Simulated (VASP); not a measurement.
**GeC2N4: single point with PBE**

GeC2N4:

```
Ge C N
1.0
     6.93042    0.00000    0.01418
     0.00000    2.64123    0.00000
    -3.45299    0.00000    6.13491
Ge C N
2 4 8
Direct
  0.39223 0.25000 0.17151
  0.60777 0.75000 0.82849
  0.16223 0.75000 0.75223
  0.20771 0.75000 0.42189
  0.79229 0.25000 0.57811
  0.83777 0.25000 0.24777
  0.69532 0.25000 0.34273
  0.30468 0.75000 0.65727
  0.28312 0.25000 0.36043
  0.29564 0.75000 0.98368
  0.97346 0.75000 0.31165
  0.02654 0.25000 0.68835
  0.71688 0.75000 0.63957
  0.70436 0.25000 0.01632
```

```
Program                : VASP 6.6.1
Task                   : single point
Functional             : PBE
Potentials or basis    : VASP PAW PBE potentials, release 64 (Ge_d, C, N)
Cutoff                 : 520 eV
k mesh                 : 4 × 10 × 4
Occupations            : fermi-dirac, width 0.02 eV
Spin                   : no spin polarisation
Dipole correction      : no
Further INCAR settings : ALGO = Normal; EDIFF = 1e-07; NBANDS = 55
```

```json
{
  "Pressure": "6.1 GPa",
  "Largest force": "0.314 eV/Å",
  "Band gap on the k mesh": "2.18 eV (least direct gap 2.41 eV)"
}
```

Forces in eV/Å, atoms in the order of the input:
```
Ge  -0.004  0.000  0.140
Ge   0.004  0.000 -0.140
C   -0.095  0.000 -0.026
C    0.178  0.000 -0.080
C   -0.178  0.000  0.080
C    0.095  0.000  0.026
N    0.120  0.000  0.111
N   -0.120  0.000 -0.111
N   -0.178  0.000  0.162
N   -0.026  0.000 -0.313
N   -0.071  0.000 -0.065
N    0.071  0.000  0.065
N    0.178  0.000 -0.162
N    0.026  0.000  0.313
```

Stress tensor (GPa, compression positive):
```
 5.85  0.00 -0.03
 0.00  5.45  0.00
-0.03  0.00  6.84
```

Levels at points of the mesh, in eV from the valence-band top:
| k point | band 38 | band 39 | band 40 | band 41 | band 42 | band 43 | band 44 | band 45 | band 46 | band 47 |
| --- | --- | --- | --- | --- | --- | --- | --- | --- | --- | --- |
| (0.00, 0.00, 0.00) | -1.47 | -1.26 | -0.50 | -0.40 | -0.24 | 2.18 | 2.44 | 2.70 | 3.27 | 3.89 |
| (0.50, 0.00, 0.00) | -2.16 | -1.43 | -0.61 | -0.37 | -0.24 | 2.51 | 2.54 | 3.48 | 3.60 | 3.88 |
| (0.00, 0.50, 0.00) | -2.46 | -1.86 | -1.86 | -1.49 | -1.49 | 2.74 | 2.74 | 3.98 | 3.98 | 6.82 |
| (0.50, 0.50, 0.00) | -2.50 | -2.01 | -2.01 | -1.12 | -1.12 | 3.21 | 3.21 | 3.74 | 3.74 | 5.85 |
| (0.00, 0.00, 0.50) | -2.11 | -1.74 | -0.57 | -0.31 | -0.28 | 2.36 | 2.76 | 3.11 | 3.22 | 4.21 |
| (0.50, 0.00, 0.50) | -2.01 | -1.11 | -1.00 | -0.28 | -0.27 | 2.43 | 2.54 | 3.26 | 3.58 | 4.09 |
| (0.00, 0.50, 0.50) | -2.29 | -1.87 | -1.87 | -1.35 | -1.35 | 2.57 | 2.57 | 4.72 | 4.72 | 5.64 |
| (0.50, 0.50, 0.50) | -2.64 | -1.78 | -1.78 | -1.46 | -1.46 | 2.73 | 2.73 | 4.69 | 4.69 | 5.77 |

Run time: 5.6 min on 1 thread of Intel(R) Xeon(R) Platinum 8488C (Sapphire Rapids) (shared host), peak memory 0.41 GiB.

Caveat: the cell stands under pressure. A k mesh can miss the band edges.
